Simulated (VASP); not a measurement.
ZnO, 4 atoms in the cell. The typed cell holds 4 atoms: a = 3.280 Å, b = 3.280 Å, c = 5.294 Å, α = 90.00°, β = 90.00°, γ = 120.00°. 

```yaml
Program: VASP 6.6.1
Task: single point
Functional: PBE
Potentials_or_basis: VASP PAW PBE potentials, release 64 (Zn, O)
Cutoff: 600 eV
k_mesh: 6 × 6 × 4
Occupations: fermi-dirac, width 0.01 eV
Spin: no spin polarisation
Dipole_correction: no
Further_INCAR_settings: ALGO = Normal; EDIFF = 1e-06; NBANDS = 26
```

Potentials or basis: VASP PAW PBE potentials, release 64 (Zn, O).

Launch:

```sh
$ cat potpaw_PBE.64/Zn/POTCAR potpaw_PBE.64/O/POTCAR > POTCAR
$ mpirun -np 1 vasp_std > vasp.out
```

Hardware: 1 thread of AMD EPYC 7R13 Processor (Zen 3) (shared host).

Q: How long does it take, and how much memory?

A: Wall time 69 s on 1 thread of AMD EPYC 7R13 Processor (Zen 3), with other jobs on the host, peak memory 0.18 GiB. Counts: scf iterations 15, k points 47.
